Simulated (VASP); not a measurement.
# CuO (P-1) in VASP: single point with RPBE+D3(BJ)

Aim: the single point of CuO with RPBE+D3(BJ).

All numbers are computed with VASP 6.6.1; they aren't measurements. Logs are shortened: lines on timing, memory, paths and dates and some standing lists are left out, and cuts for length are marked.

### 1 The cell of the first run

The typed cell holds 8 atoms: a = 2.855 Å, b = 5.027 Å, c = 5.137 Å, α = 97.41°, β = 93.57°, γ = 103.61°.

### 2 Single point, RPBE+D3(BJ)

File INCAR:

```
PREC = Accurate ; ENCUT = 820
EDIFF = 1E-6 ; ISMEAR = -1
SIGMA = 0.05 ; LREAL = F
LASPH = T ; NELM = 120
ALGO = Normal ; ISIF = 2
LWAVE = F ; LCHARG = F
GGA = RP ; IVDW = 12
NBANDS = 60 ; GGA_COMPAT = F
```

File KPOINTS:

```
Automatic mesh
0
Gamma
  9 5 5
```

File POSCAR:

```
CuO
1.0
   -2.4230658788      1.5055481055      0.1232603105
    1.1427636195     -0.0040509165     -4.8954209628
   -2.4289369796     -4.5246786982      0.1167911950
Cu O
4 4
Direct
    0.2499879045     -0.0000001292      0.2500122699
    0.7500187587      0.0000047087      0.7500098480
    1.0000074751      0.5000128120      0.5000025164
    0.4999853441      0.4999869599      0.9999909347
    0.6697151697      0.7499544824      0.3282551345
    0.1697333832      0.7499581863      0.8282503745
    0.8302641429      0.2500424233      0.1717436351
    0.3302878519      0.2500405365      0.6717353169
```

Potentials or basis: VASP PAW PBE potentials, release 64 (Cu_sv_GW, O).

The run is started by

```console
$ cat potpaw_PBE.64/Cu_sv_GW/POTCAR potpaw_PBE.64/O/POTCAR > POTCAR
$ mpirun -np 1 vasp_std > vasp.out
```

OUTCAR:

```text
PREC = Accurate
   ENCUT = 820
   EDIFF = 1E-6
   ISMEAR = -1
   LREAL = F
   LASPH = T
   NELM = 120
   ISIF = 2
   GGA = RP
   IVDW = 12
 IVDW          = 12

 ion  position               nearest neighbor table
   1  0.250  1.000  0.250-   5 1.93   7 1.93   5 1.99   7 1.99
   2  0.750  0.000  0.750-   6 1.93   8 1.93   6 1.99   8 1.99
   3  0.000  0.500  0.500-   6 1.93   7 1.93   5 2.00   8 2.00
   4  0.500  0.500  1.000-   8 1.93   5 1.93   7 2.00   6 2.00
   5  0.670  0.750  0.328-   1 1.93   4 1.93   1 1.99   3 2.00
   6  0.170  0.750  0.828-   2 1.93   3 1.93   2 1.99   4 2.00
   7  0.830  0.250  0.172-   1 1.93   3 1.93   1 1.99   4 2.00
   8  0.330  0.250  0.672-   2 1.93   4 1.93   2 1.99   3 2.00

  LATTYP: Found a triclinic cell.
 ALAT       =     2.8553662559
 B/A-ratio  =     2.1118947944
 C/A-ratio  =     1.7605566557
 COS(alpha) =     0.0016291945
 COS(beta)  =     0.2353696513
 COS(gamma) =     0.5264892482

  Lattice vectors:

 A1 = (   2.4230658788,  -1.5055481055,  -0.1232603105)
 A2 = (  -0.0058711008,  -6.0302268037,  -0.0064691155)
 A3 = (   1.1427636195,  -0.0040509165,  -4.8954209628)

Analysis of symmetry for initial positions (statically):
=====================================================================
 Subroutine PRICEL returns:
 Original cell was already a primitive cell.

 Routine SETGRP: Setting up the symmetry group for a
 triclinic supercell.

 Subroutine GETGRP returns: Found  1 space group operations
 (whereof  1 operations were pure point group operations)
 out of a pool of  2 trial point group operations.

The static configuration has the point symmetry C_1 .

Analysis of symmetry for dynamics (positions and initial velocities):
=====================================================================
 Subroutine PRICEL returns:
 Original cell was already a primitive cell.

 Routine SETGRP: Setting up the symmetry group for a
 triclinic supercell.

 Subroutine GETGRP returns: Found  1 space group operations
 (whereof  1 operations were pure point group operations)
 out of a pool of  2 trial point group operations.

The dynamic configuration has the point symmetry C_1 .

 Subroutine INISYM returns: Found  1 space group operations
 (whereof  1 operations are pure point group operations),
 and found     1 'primitive' translations

----------------------------------------------------------------------------------------

                                     Primitive cell

  volume of cell :      70.7350

  direct lattice vectors                    reciprocal lattice vectors
    -2.423065879  1.505548105  0.123260310    -0.313150004  0.166214697 -0.073237778
     1.142763619 -0.004050916 -4.895420963    -0.010370362  0.000231834 -0.206693524
    -2.428936980 -4.524678698  0.116791195    -0.104188699 -0.165703858 -0.024184192

  length of vectors
     2.855366256  5.027034066  5.136739467     0.362013843  0.206953645  0.197225578

  position of ions in fractional coordinates (direct lattice)
     0.249987905  0.999999871  0.250012270
     0.750018759  0.000004709  0.750009848
     0.000007475  0.500012812  0.500002516
     0.499985344  0.499986960  0.999990935
     0.669715170  0.749954482  0.328255134
     0.169733383  0.749958186  0.828250375
     0.830264143  0.250042423  0.171743635
     0.330287852  0.250040537  0.671735317

  ion indices of the primitive-cell ions
   primitive index   ion index
                 1           1
                 2           2
                 3           3
                 4           4
                 5           5
                 6           6
                 7           7
                 8           8

----------------------------------------------------------------------------------------

 KPOINTS: Automatic mesh

Automatic generation of k-mesh.
 Grid dimensions read from file:
 generate k-points for:    9    5    5

 Generating k-lattice:

  Cartesian coordinates                     Fractional coordinates (reciprocal lattice)
    -0.034794445  0.018468300 -0.008137531     0.111111111  0.000000000 -0.000000000
    -0.002074072  0.000046367 -0.041338705     0.000000000  0.200000000  0.000000000
    -0.020837740 -0.033140772 -0.004836838    -0.000000000  0.000000000  0.200000000

  Length of vectors
     0.040223760  0.041390729  0.039445116

  Shift w.r.t. Gamma in fractional coordinates (k-lattice)
     0.000000000  0.000000000  0.000000000

 Subroutine IBZKPT returns following result:
 ===========================================

 Found    113 irreducible k-points:

 Following reciprocal coordinates:
            Coordinates               Weight
  0.000000  0.000000  0.000000      1.000000
  0.111111  0.000000  0.000000      2.000000
  0.222222  0.000000 -0.000000      2.000000
  0.333333  0.000000  0.000000      2.000000
  0.444444  0.000000 -0.000000      2.000000
  0.000000  0.200000 -0.000000      2.000000
[... 16 lines left out ...]
 -0.111111  0.400000  0.000000      2.000000
  0.000000  0.000000  0.200000      2.000000
 [... further k-points ...]
   k-points           NKPTS =    113   k-points in BZ     NKDIM =    113   number of bands    NBANDS=     60
   number of dos      NEDOS =    301   number of ions     NIONS =      8
   total plane-waves  NPLWV =  64512
   dimension x,y,z NGX =    28 NGY =   48 NGZ =   48
   dimension x,y,z NGXF=    56 NGYF=   96 NGZF=   96
   ions per type =               4   4
   NGX,Y,Z   is equivalent  to a cutoff of  16.30, 15.87, 15.53 a.u.
   NGXF,Y,Z  is equivalent  to a cutoff of  32.60, 31.75, 31.07 a.u.
 SYSTEM =  unknown system
   PREC   = accura    normal or accurate (medium, high low for compatibility)
   ISTART =      0    job   : 0-new  1-cont  2-samecut
   ICHARG =      2    charge: 1-file 2-atom 10-const
   ISPIN  =      1    spin polarized calculation?
   LNONCOLLINEAR =      F non collinear calculations
   LSORBIT =      F    spin-orbit coupling
   LASPH  =      T    aspherical Exc in radial PAW
   ENCUT  =  820.0 eV  60.27 Ry    7.76 a.u.   6.67 11.74 11.99*2*pi/ulx,y,z
   NELM   =    120;   NELMIN=  2; NELMDL= -5     # of ELM steps
   EDIFF  = 0.1E-05   stopping-criterion for ELM
   LREAL  =      F    real-space projection
   EDIFFG = 0.1E-04   stopping-criterion for IOM
   NSW    =      0    number of steps for IOM
   IBRION =     -1    ionic relax: 0-MD 1-quasi-New 2-CG
   NFREE  =      0    steps in history (QN), initial steepest desc. (CG)
   ISIF   =      2    stress and relaxation
   ISYM   =      2    0-nonsym 1-usesym 2-fastsym
   POTIM  = 0.5000    time-step for ionic-motion
   TEBEG  =    0.0;   TEEND  =   0.0 temperature during run
   PSTRESS=    0.0 pullay stress
   NELECT =     100.0000    total number of electrons
   NUPDOWN=      -1.0000    fix difference up-down
   EMIN   =  10.00;   EMAX   =-10.00  energy-range for DOS
   EFERMI =   0.00;   METHOD = LEGACY
   ISMEAR =    -1;   SIGMA  =   0.05  broadening in eV -4-tet -1-fermi 0-gaus
   EFERMI_NEDOS =   21; number of points for ismear=-14 and -15
   IALGO  =     38    algorithm
   IMIX   =      4    mixing-type and parameters
     AMIX     =   0.40;   BMIX     =  1.00
     AMIX_MAG =   1.60;   BMIX_MAG =  1.00
  volume/ion in A,a.u.               =       8.84        59.67
  Fermi-wavevector in a.u.,A,eV,Ry     =   1.837370  3.472126 45.932295  3.375928
  Thomas-Fermi vector in A             =   2.890362
   LORBIT       =      0    0 simple, 1 ext, 2 COOP (PROOUT), +10 PAW based schemes
   GGA     = RP    functional components
   LHFCALC =     F    Hartree Fock is set to
   AEXX    =    0.0000 exact exchange contribution
   IVDW    =    12    specifies the selected vdW correction
   LEPSILON=     F    determine dielectric tensor
   LRPA    =     F    only Hartree local field effects (RPA)
 non-spin polarized calculation
  energy-cutoff  :      820.00
  volume of cell :       70.74
 maximum number of plane-waves:      3792
   NGX = 13   NGY = 23   NGZ = 23

 number of electron     100.0000000 magnetization

 number of electron      99.9999972 magnetization

 Free energy of the ion-electron system (eV)
  ---------------------------------------------------
  ext. energy  EPLUGINS =         0.00000000
  ---------------------------------------------------
  free energy    TOTEN  =       -34.46350089 eV

  energy without entropy =      -34.42805892  energy(sigma->0) =      -34.44577990

 E-fermi :   7.5677     XC(G=0): -13.0013

 val. band max:        7.5596055897   @ k =   0.3333   0.4000  -0.0000
 cond. band min:       7.5735118882   @ k =  -0.4444   0.4000   0.4000
 fundamental gap:      0.0139062985
 Fermi energy:         7.5677356998

 k-point     1 :       0.0000    0.0000    0.0000
  band No.  band energies     occupation
      1    -105.1674      2.00000
      2    -105.1662      2.00000
      3    -105.1434      2.00000
      4    -105.1422      2.00000
      5     -62.6658      2.00000
      6     -62.6647      2.00000
[... 52 lines left out ...]
     59      18.7144      0.00000
     60      19.2594      0.00000

 k-point     2 :       0.1111    0.0000    0.0000
  band No.  band energies     occupation
      1    -105.1672      2.00000
      2    -105.1661      2.00000
      3    -105.1433      2.00000
      4    -105.1421      2.00000
      5     -62.6669      2.00000
      6     -62.6656      2.00000
[... 52 lines left out ...]
     59      18.6143      0.00000
     60      19.1955      0.00000

 k-point     3 :       0.2222    0.0000   -0.0000
  band No.  band energies     occupation
      1    -105.1668      2.00000
      2    -105.1659      2.00000
      3    -105.1429      2.00000
      4    -105.1419      2.00000
      5     -62.6696      2.00000
      6     -62.6681      2.00000
[... 1312 lines left out ...]
     59      18.5931      0.00000
     60      20.7055      0.00000

 k-point    24 :       0.0000    0.0000    0.2000
  band No.  band energies     occupation
      1    -105.1673      2.00000
      2    -105.1663      2.00000
      3    -105.1433      2.00000
      4    -105.1423      2.00000
      5     -62.6657      2.00000
      6     -62.6648      2.00000
[... 52 lines left out ...]
     59      18.2128      0.00000
     60      19.6264      0.00000

 [... further k-points ...]

------------------------ aborting loop because EDIFF is reached ----------------------------------------

 Edisp (eV)  -11.08740

 E8    (eV) :    -6.5376

  FORCE on cell =-STRESS in cart. coord.  units (eV):
  Direction    XX          YY          ZZ          XY          YZ          ZX
  --------------------------------------------------------------------------------------
  -------------------------------------------------------------------------------------
  Total      -0.38636    -0.38559    -0.38301     0.00440    -0.00064     0.01573
  in kB      -8.75127    -8.73374    -8.67538     0.09957    -0.01449     0.35625
  external pressure =       -8.72 kB  Pullay stress =        0.00 kB

 VOLUME and BASIS-vectors are now :
 -----------------------------------------------------------------------------
  energy-cutoff  :      820.00
  volume of cell :       70.74
      direct lattice vectors                 reciprocal lattice vectors
    -2.423065879  1.505548105  0.123260310    -0.313150004  0.166214697 -0.073237778
     1.142763619 -0.004050916 -4.895420963    -0.010370362  0.000231834 -0.206693524
    -2.428936980 -4.524678698  0.116791195    -0.104188699 -0.165703858 -0.024184192

 POSITION                                       TOTAL-FORCE (eV/Angst)
 -----------------------------------------------------------------------------------
     -0.07024     -0.75891     -4.83541         0.000047      0.000743     -0.000336
     -3.63907     -2.26436      0.18002         0.000165     -0.000296      0.000015
     -0.64310     -2.26436     -2.38938         0.001008      0.001237      0.000635
     -3.06905     -3.77391     -2.26923        -0.000936     -0.000817     -0.000402
     -1.56305     -0.48000     -3.55046         0.000510     -0.002327     -0.000133
     -1.56602     -3.49506     -3.55371        -0.000634     -0.002505     -0.002214
     -2.14320      0.47190     -1.10167         0.000671      0.003336      0.000199
     -2.14617     -2.54314     -1.10489        -0.000830      0.000627      0.002237
 -----------------------------------------------------------------------------------
    total drift:                                0.000683      0.000728     -0.000262

  FREE ENERGIE OF THE ION-ELECTRON SYSTEM (eV)
  ---------------------------------------------------
  free  energy   TOTEN  =       -45.5509033427 eV

  energy  without entropy=      -45.5154613730  energy(sigma->0) =      -45.53318236
```

It took 20 min on 1 thread of Intel Xeon Platinum 8488C (Sapphire Rapids), shared host; peak memory 0.8 GiB.

What came out:

```yaml
Free_energy: -45.5509 eV
Pressure: -0.9 GPa
Largest_force: 0.003 eV/Å
Band_gap_on_the_k_mesh: zero (bands 50 and 51 overlap by 0.57 eV)
Dispersion_energy_per_atom: -1.386 eV
```

Forces on the atoms (eV/Å):
```
Cu   0.000  0.001  0.000
Cu   0.000  0.000  0.000
Cu   0.001  0.001  0.001
Cu  -0.001 -0.001  0.000
O    0.001 -0.002  0.000
O   -0.001 -0.003 -0.002
O    0.001  0.003  0.000
O   -0.001  0.001  0.002
```

Caveat: the dispersion term is far too large for a dense solid, which distorts pressure and volume; the PAW data sets were made with another functional, which shifts forces and pressure a little; semilocal functionals often make such compounds metallic where correlation or magnetic order opens a gap, which also shifts bond lengths.
